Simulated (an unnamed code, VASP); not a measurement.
## Sn: VASP beside the unnamed code

Contents of INCAR:

```
SYSTEM = Sn
PREC = Accurate ; ENCUT = 520
EDIFF = 1E-6 ; ISMEAR = 0
SIGMA = 0.15 ; LREAL = .False.
LASPH = .True. ; NELM = 80
ALGO = Fast ; ISIF = 2
LWAVE = .False. ; LCHARG = .False.
GGA = PS ; IVDW = 12
NBANDS = 13
```

The input KPOINTS:

```
regular mesh
0
Gamma
  24 24 24
  0 0 0
```

File POSCAR:

```
Sn
1.0
   -1.8221530004      1.7218061086      1.9868244599
    1.8221530004     -1.7218061086      1.9868244599
    1.8221530004      1.7218061086     -1.9868244599
Sn
1
Direct
    0.0000000000      0.0000000000      0.0000000000
```

Input for the unnamed code:

```yaml
crystal:
  lattice:
    - [-1.8221530004, 1.7218061086, 1.9868244599]
    - [1.8221530004, -1.7218061086, 1.9868244599]
    - [1.8221530004, 1.7218061086, -1.9868244599]
  atoms:
    - { symbol: Sn, position: [0.0, 0.0, 0.0] }
basis:
  ecutwfc: 420
kpoints:
  mp_grid: { grid: [24, 24, 24] }
hamiltonian:
  xc: pbesol
  dispersion: d3bj
scf:
  occupations: { method: gaussian, width: 0.15 }
output:
  forces: true
  stress: true
  eigenvalues: true
```

Change from the starting cell: strain -0.0050 x Voigt [0, 1, 0, 0, 0, 0], atoms carried along.

Alike in both runs: task single point; functional PBEsol; dispersion D3(BJ); k mesh 24 × 24 × 24; occupations gaussian, width 0.15 eV; no spin polarisation.

|  | VASP | unnamed code |
| --- | --- | --- |
| version | VASP 6.6.1 | unnamed code |
| potentials or method | VASP PAW PBE potentials, release 64 (Sn_d) | scalar-relativistic, plane waves, PAW |
| plane-wave cutoff (eV) | 520 | 420 |
| valence electrons in the cell | 14 | 14 |

|  | VASP | unnamed code | unnamed code less VASP |
| --- | --- | --- | --- |
| gap on the k mesh at the Fermi level (eV) | none | none | - |
| pressure (GPa) | 0.4 | 0.4 | +0.02 |
| traceless stress, the component that is largest in VASP (GPa) | 0.32 | 0.31 | -0.005 |

VASP's potentials were made for PBE, not for PBEsol. A gap of «none» marks a metal or a gap that the smearing closes.

Cost of the runs:

- unnamed code: 34 s of wall time on 1 thread of an Arm Neoverse V1, started by `dft run input.yaml --threads 1 --pin off --max-ram 2560MiB --backend cpu --events-out ev --progress --plain --runs-dir out`.

Each run was timed once on a shared host, so it is rough. A run may also have computed things that aren't shown. The unnamed code was a development build.
